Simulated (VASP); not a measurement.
# SnTe (Imm2) in VASP: single point with HSE06

Aim: the single point of SnTe with HSE06.

Everything below comes from runs of VASP 6.6.1. Logs are shortened: lines on timing, memory, paths and dates and some standing lists are left out, and cuts for length are marked.

## 1. The cell of the first run

Symmetry: Imm2, No. 44, orthorhombic system. Conventional cell: a = 4.966 Å, b = 5.171 Å, c = 7.168 Å, α = 90.00°, β = 90.00°, γ = 90.00°. Sn (site symmetry mm2) has 4 Te at 3.10 to 3.11 Å within 4.1 Å. Te (site symmetry mm2) has 4 Sn at 3.10 to 3.11 Å within 4.1 Å.

## 2. Single point, HSE06 (shear xy strain -4.0%)

POSCAR

```
SnTe
1.0
   -0.0722172777      3.5839840060      3.5839840060
    3.5839840060     -0.0722172777      3.5839840060
    3.5117667283      3.5117667283      0.0000000000
Sn Te
1 1
Direct
   -0.0041204323     -0.0041204323      0.0041204323
    0.2541204323      0.2541204323      0.2458795677
```

INCAR.step1

```
  PREC = Accurate
  ENCUT = 520
  EDIFF = 1E-5
  ISMEAR = -1
  SIGMA = 0.02
  LREAL = False
  LASPH = True
  NELM = 80
  ALGO = Normal
  ISIF = 2
  LWAVE = True
  NBANDS = 17
  GGA = PE
```

INCAR.step2

```
  PREC = Accurate
  ENCUT = 520
  EDIFF = 1E-6
  ISMEAR = -1
  SIGMA = 0.02
  LREAL = False
  LASPH = True
  NELM = 80
  ALGO = Normal
  ISIF = 2
  LWAVE = False
  LCHARG = True
  GGA = PE
  LHFCALC = True
  HFSCREEN = 0.2079
  PRECFOCK = Normal
  LELF = True
  LVHAR = True
  NBANDS = 17
  ISTART = 1
```

KPOINTS

```
Automatic mesh
0
Gamma
  4 4 4
```

Potentials or basis: VASP PAW PBE potentials, release 64 (Sn_d, Te).

Launch:

```bash
cat potpaw_PBE.64/Sn_d/POTCAR potpaw_PBE.64/Te/POTCAR > POTCAR
cp INCAR.step1 INCAR
mpirun -np 1 vasp_std > vasp.out
cp INCAR.step2 INCAR
mpirun -np 1 vasp_std > vasp.out
```

OUTCAR:

```text
PREC = Accurate
   ENCUT = 520
   EDIFF = 1E-6
   ISMEAR = -1
   LREAL = False
   LASPH = True
   NELM = 80
   ISIF = 2
   GGA = PE
   LHFCALC = True
   HFSCREEN = 0.2079
   PRECFOCK = Normal
   ISTART = 1

 ion  position               nearest neighbor table
   1  0.996  0.996  0.004-   2 3.10   2 3.10   2 3.11   2 3.11
   2  0.254  0.254  0.246-   1 3.10   1 3.10   1 3.11   1 3.11

  LATTYP: Found a body centered orthorhombic cell.
 ALAT       =     4.9663881351
 B/A-ratio  =     1.0411287442
 C/A-ratio  =     1.4432959763

  Lattice vectors:

 A1 = (   0.0722172777,  -3.5839840060,  -3.5839840060)
 A2 = (  -0.0722172777,   3.5839840060,  -3.5839840060)
 A3 = (   3.5839840060,  -0.0722172777,   3.5839840060)

Analysis of symmetry for initial positions (statically):
=====================================================================
 Subroutine PRICEL returns:
 Original cell was already a primitive cell.

 Routine SETGRP: Setting up the symmetry group for a
 body centered orthorhombic supercell.

 Subroutine GETGRP returns: Found  4 space group operations
 (whereof  4 operations were pure point group operations)
 out of a pool of  8 trial point group operations.

The static configuration has the point symmetry C_2v.

Analysis of symmetry for dynamics (positions and initial velocities):
=====================================================================
 Subroutine PRICEL returns:
 Original cell was already a primitive cell.

 Routine SETGRP: Setting up the symmetry group for a
 body centered orthorhombic supercell.

 Subroutine GETGRP returns: Found  4 space group operations
 (whereof  4 operations were pure point group operations)
 out of a pool of  8 trial point group operations.

The dynamic configuration has the point symmetry C_2v.

 Subroutine INISYM returns: Found  4 space group operations
 (whereof  4 operations are pure point group operations),
 and found     1 'primitive' translations

----------------------------------------------------------------------------------------

                                     Primitive cell

  volume of cell :      92.0347

  direct lattice vectors                    reciprocal lattice vectors
    -0.072217278  3.583984006  3.583984006    -0.136753959  0.136753959  0.139509551
     3.583984006 -0.072217278  3.583984006     0.136753959 -0.136753959  0.139509551
     3.511766728  3.511766728  0.000000000     0.142378477  0.142378477 -0.139509551

  length of vectors
     5.069033246  5.069033246  4.966388135     0.238466361  0.238466361  0.244961582

  position of ions in fractional coordinates (direct lattice)
     0.995879568  0.995879568  0.004120432
     0.254120432  0.254120432  0.245879568

  ion indices of the primitive-cell ions
   primitive index   ion index
                 1           1
                 2           2

----------------------------------------------------------------------------------------

 KPOINTS: Automatic mesh

Automatic generation of k-mesh.
 Grid dimensions read from file:
 generate k-points for:    4    4    4

 Generating k-lattice:

  Cartesian coordinates                     Fractional coordinates (reciprocal lattice)
    -0.034188490  0.034188490  0.034877388     0.250000000  0.000000000  0.000000000
     0.034188490 -0.034188490  0.034877388     0.000000000  0.250000000  0.000000000
     0.035594619  0.035594619 -0.034877388     0.000000000  0.000000000  0.250000000

  Length of vectors
     0.059616590  0.059616590  0.061240395

  Shift w.r.t. Gamma in fractional coordinates (k-lattice)
     0.000000000  0.000000000  0.000000000

 Subroutine IBZKPT returns following result:
 ===========================================

 Found     18 irreducible k-points:

 Following reciprocal coordinates:
            Coordinates               Weight
  0.000000  0.000000  0.000000      1.000000
  0.250000  0.000000  0.000000      4.000000
  0.500000  0.000000  0.000000      2.000000
  0.250000  0.250000  0.000000      2.000000
  0.500000  0.250000  0.000000      4.000000
 -0.250000  0.250000  0.000000      2.000000
[... 10 lines left out ...]
  0.250000  0.250000  0.500000      2.000000
 -0.250000  0.250000  0.500000      2.000000
   k-points           NKPTS =     18   k-points in BZ     NKDIM =     64   number of bands    NBANDS=     17
   number of dos      NEDOS =    301   number of ions     NIONS =      2
   total plane-waves  NPLWV =  64000
   dimension x,y,z NGX =    40 NGY =   40 NGZ =   40
   dimension x,y,z NGXF=    80 NGYF=   80 NGZF=   80
   ions per type =               1   1
   NGX,Y,Z   is equivalent  to a cutoff of  13.12, 13.12, 13.39 a.u.
   NGXF,Y,Z  is equivalent  to a cutoff of  26.24, 26.24, 26.78 a.u.
 SYSTEM =  unknown system
   PREC   = accura    normal or accurate (medium, high low for compatibility)
   ISTART =      1    job   : 0-new  1-cont  2-samecut
   ICHARG =      0    charge: 1-file 2-atom 10-const
   ISPIN  =      1    spin polarized calculation?
   LNONCOLLINEAR =      F non collinear calculations
   LSORBIT =      F    spin-orbit coupling
   LASPH  =      T    aspherical Exc in radial PAW
   ENCUT  =  520.0 eV  38.22 Ry    6.18 a.u.   9.43  9.43  9.23*2*pi/ulx,y,z
   NELM   =     80;   NELMIN=  2; NELMDL=  0     # of ELM steps
   EDIFF  = 0.1E-05   stopping-criterion for ELM
   LREAL  =      F    real-space projection
   EDIFFG = 0.1E-04   stopping-criterion for IOM
   NSW    =      0    number of steps for IOM
   IBRION =     -1    ionic relax: 0-MD 1-quasi-New 2-CG
   NFREE  =      0    steps in history (QN), initial steepest desc. (CG)
   ISIF   =      2    stress and relaxation
   ISYM   =      3    0-nonsym 1-usesym 2-fastsym
   POTIM  = 0.5000    time-step for ionic-motion
   TEBEG  =    0.0;   TEEND  =   0.0 temperature during run
   PSTRESS=    0.0 pullay stress
   NELECT =      20.0000    total number of electrons
   NUPDOWN=      -1.0000    fix difference up-down
   EMIN   =  10.00;   EMAX   =-10.00  energy-range for DOS
   EFERMI =   0.00;   METHOD = LEGACY
   ISMEAR =    -1;   SIGMA  =   0.02  broadening in eV -4-tet -1-fermi 0-gaus
   EFERMI_NEDOS =   21; number of points for ismear=-14 and -15
   IALGO  =     38    algorithm
   IMIX   =      1    mixing-type and parameters
     AMIX     =   0.40;   BMIX     =  1.00
     AMIX_MAG =   1.60;   BMIX_MAG =  1.00
  volume/ion in A,a.u.               =      46.02       310.54
  Fermi-wavevector in a.u.,A,eV,Ry     =   0.984240  1.859943 13.180342  0.968728
  Thomas-Fermi vector in A             =   2.115458
   LORBIT       =      0    0 simple, 1 ext, 2 COOP (PROOUT), +10 PAW based schemes
   GGA     = PE    functional components
   LHFCALC =     T    Hartree Fock is set to
   PRECFOCK=normal    Normal, Fast or Accurate (Low or Medium for compatibility)
   ENCUT4O =  -1.0   cutoff for four orbital integrals eV
   NKREDX  =     1    reduce k-point grid by
   NKREDY  =     1    reduce k-point grid by
   NKREDZ  =     1    reduce k-point grid by
   AEXX    =    0.2500 exact exchange contribution
   HFSCREEN=    0.2079 screening length (either q_TF or 0.3 A-1)
   HFSCREENC=   0.2079 screening length for correlation (either q_TF or 0.3 A-1)
   ENCUTFOCK=  -1.0 apply spherical cutoff to Coloumb kernel
   IVDW    =     0    specifies the selected vdW correction
   LEPSILON=     F    determine dielectric tensor
   LRPA    =     F    only Hartree local field effects (RPA)
 non-spin polarized calculation
  energy-cutoff  :      520.00
  volume of cell :       92.03
 maximum number of plane-waves:      2505
 NGX is ok and might be reduce to    40

 number of electron      20.0000002 magnetization

 Free energy of the ion-electron system (eV)
  ---------------------------------------------------
  ext. energy  EPLUGINS =         0.00000000
  ---------------------------------------------------
  free energy    TOTEN  =        -8.45117143 eV

  energy without entropy =       -8.45115335  energy(sigma->0) =       -8.45116239

 E-fermi :   3.3967     XC(G=0):  -6.3633

 val. band max:        3.2447799477   @ k =  -0.2500   0.2500   0.5000
 cond. band min:       3.5387912551   @ k =   0.5000  -0.0000   0.5000
 fundamental gap:      0.2940113074
 Fermi energy:         3.3967027342

 k-point     1 :       0.0000    0.0000    0.0000
  band No.  band energies     occupation
      1     -20.9443      2.00000
      2     -20.9437      2.00000
      3     -20.9433      2.00000
      4     -20.9315      2.00000
      5     -20.9307      2.00000
      6      -9.6983      2.00000
[... 9 lines left out ...]
     16      10.2227      0.00000
     17      11.3599      0.00000

 k-point     2 :       0.2500    0.0000    0.0000
  band No.  band energies     occupation
      1     -20.9443      2.00000
      2     -20.9429      2.00000
      3     -20.9424      2.00000
      4     -20.9314      2.00000
      5     -20.9308      2.00000
      6      -9.4213      2.00000
[... 9 lines left out ...]
     16       9.7134      0.00000
     17      10.8695      0.00000

 k-point     3 :       0.5000    0.0000    0.0000
  band No.  band energies     occupation
      1     -20.9446      2.00000
      2     -20.9421      2.00000
      3     -20.9417      2.00000
      4     -20.9313      2.00000
      5     -20.9309      2.00000
      6      -9.0725      2.00000
[... 9 lines left out ...]
     16      10.5559      0.00000
     17      10.9233      0.00000

 k-point     4 :       0.2500    0.2500    0.0000
  band No.  band energies     occupation
      1     -20.9460      2.00000
      2     -20.9416      2.00000
      3     -20.9415      2.00000
      4     -20.9313      2.00000
      5     -20.9310      2.00000
      6      -9.3087      2.00000
[... 9 lines left out ...]
     16      10.8745      0.00000
     17      12.6471      0.00000

 k-point     5 :       0.5000    0.2500    0.0000
  band No.  band energies     occupation
      1     -20.9462      2.00000
      2     -20.9408      2.00000
      3     -20.9406      2.00000
      4     -20.9314      2.00000
      5     -20.9310      2.00000
      6      -8.9383      2.00000
[... 9 lines left out ...]
     16      11.1257      0.00000
     17      11.7853      0.00000

 k-point     6 :      -0.2500    0.2500    0.0000
  band No.  band energies     occupation
      1     -20.9449      2.00000
      2     -20.9416      2.00000
      3     -20.9415      2.00000
      4     -20.9314      2.00000
      5     -20.9309      2.00000
      6      -9.0856      2.00000
[... 9 lines left out ...]
     16      10.4989      0.00000
     17      11.7602      0.00000

 k-point     7 :       0.5000    0.5000    0.0000
  band No.  band energies     occupation
      1     -20.9477      2.00000
      2     -20.9397      2.00000
      3     -20.9396      2.00000
      4     -20.9319      2.00000
      5     -20.9306      2.00000
      6      -8.7817      2.00000
[... 9 lines left out ...]
     16      12.0074      0.00000
     17      12.1154      0.00000

 k-point     8 :      -0.0000   -0.0000    0.2500
  band No.  band energies     occupation
      1     -20.9443      2.00000
      2     -20.9430      2.00000
      3     -20.9427      2.00000
      4     -20.9315      2.00000
      5     -20.9305      2.00000
      6      -9.4004      2.00000
[... 9 lines left out ...]
     16       9.6623      0.00000
     17      10.9840      0.00000
[... 83 lines left out ...]
      1     -20.9461      2.00000
      2     -20.9414      2.00000
      3     -20.9397      2.00000
      4     -20.9316      2.00000
      5     -20.9307      2.00000
      6      -8.7760      2.00000
[... 9 lines left out ...]
     16      11.6875      0.00000
     17      11.8217      0.00000

 k-point    14 :      -0.0000   -0.0000    0.5000
  band No.  band energies     occupation
      1     -20.9448      2.00000
      2     -20.9422      2.00000
      3     -20.9417      2.00000
      4     -20.9315      2.00000
      5     -20.9302      2.00000
      6      -9.0219      2.00000
[... 9 lines left out ...]
     16      10.5855      0.00000
     17      11.0915      0.00000

 k-point    15 :       0.2500   -0.0000    0.5000
  band No.  band energies     occupation
      1     -20.9457      2.00000
      2     -20.9414      2.00000
      3     -20.9408      2.00000
      4     -20.9320      2.00000
      5     -20.9301      2.00000
      6      -8.9096      2.00000
[... 9 lines left out ...]
     16      11.1573      0.00000
     17      11.7778      0.00000

 k-point    16 :       0.5000   -0.0000    0.5000
  band No.  band energies     occupation
      1     -20.9470      2.00000
      2     -20.9405      2.00000
      3     -20.9397      2.00000
      4     -20.9325      2.00000
      5     -20.9298      2.00000
      6      -8.7787      2.00000
[... 9 lines left out ...]
     16      12.0221      0.00000
     17      12.0492      0.00000

 k-point    17 :       0.2500    0.2500    0.5000
  band No.  band energies     occupation
      1     -20.9452      2.00000
      2     -20.9418      2.00000
      3     -20.9416      2.00000
      4     -20.9317      2.00000
      5     -20.9303      2.00000
      6      -9.0340      2.00000
[... 9 lines left out ...]
     16      10.9326      0.00000
     17      12.1495      0.00000

 k-point    18 :      -0.2500    0.2500    0.5000
  band No.  band energies     occupation
      1     -20.9457      2.00000
      2     -20.9410      2.00000
      3     -20.9405      2.00000
      4     -20.9321      2.00000
      5     -20.9302      2.00000
      6      -8.7743      2.00000
[... 9 lines left out ...]
     16      11.8327      0.00000
     17      11.8658      0.00000

------------------------ aborting loop because EDIFF is reached ----------------------------------------

  FORCE on cell =-STRESS in cart. coord.  units (eV):
  Direction    XX          YY          ZZ          XY          YZ          ZX
  --------------------------------------------------------------------------------------
  -------------------------------------------------------------------------------------
  Total       -0.0995444     -0.0995444     -0.1358678     -0.2534749      0.0000000      0.0000000
  in kB       -1.7329092     -1.7329092     -2.3652407     -4.4125915      0.0000000      0.0000000
  external PRESSURE =      -1.9436863 kB  Pullay stress =       0.0000000 kB

 VOLUME and BASIS-vectors are now :
 -----------------------------------------------------------------------------
  energy-cutoff  :      520.00
  volume of cell :       92.03
      direct lattice vectors                 reciprocal lattice vectors
    -0.072217278  3.583984006  3.583984006    -0.136753959  0.136753959  0.139509551
     3.583984006 -0.072217278  3.583984006     0.136753959 -0.136753959  0.139509551
     3.511766728  3.511766728  0.000000000     0.142378477  0.142378477 -0.139509551

 POSITION                                       TOTAL-FORCE (eV/Angst)
 -----------------------------------------------------------------------------------
      3.51177      3.51177      7.13843         0.000000      0.000000      0.028763
      1.75588      1.75588      1.82153        -0.000000     -0.000000     -0.028763
 -----------------------------------------------------------------------------------
    total drift:                               -0.000000     -0.000000      0.000082

  FREE ENERGIE OF THE ION-ELECTRON SYSTEM (eV)
  ---------------------------------------------------
  free  energy   TOTEN  =        -8.4511714320 eV

  energy  without entropy=       -8.4511533464  energy(sigma->0) =       -8.45116239
```

It took 86 min on 1 thread of Intel Xeon 8259CL, shared host; peak memory 0.37 GiB.

What came out:

- Free energy: -8.4512 eV
- Pressure: -0.2 GPa
- Largest force: 0.029 eV/Å
- Band gap on the k mesh: 0.29 eV (least direct gap 1.11 eV)

Forces on the atoms (eV/Å):
```
Sn   0.000  0.000  0.029
Te   0.000  0.000 -0.029
```

Caveat: the cell differs from its parent crystal (shear xy strain -4.0%); the structure was generated, so it needn't be the stable form of SnTe; the PAW data sets were made with another functional, which shifts forces and pressure a little; spin-orbit coupling is left out, which moves the levels of the heavy elements. A k mesh can miss the band edges.
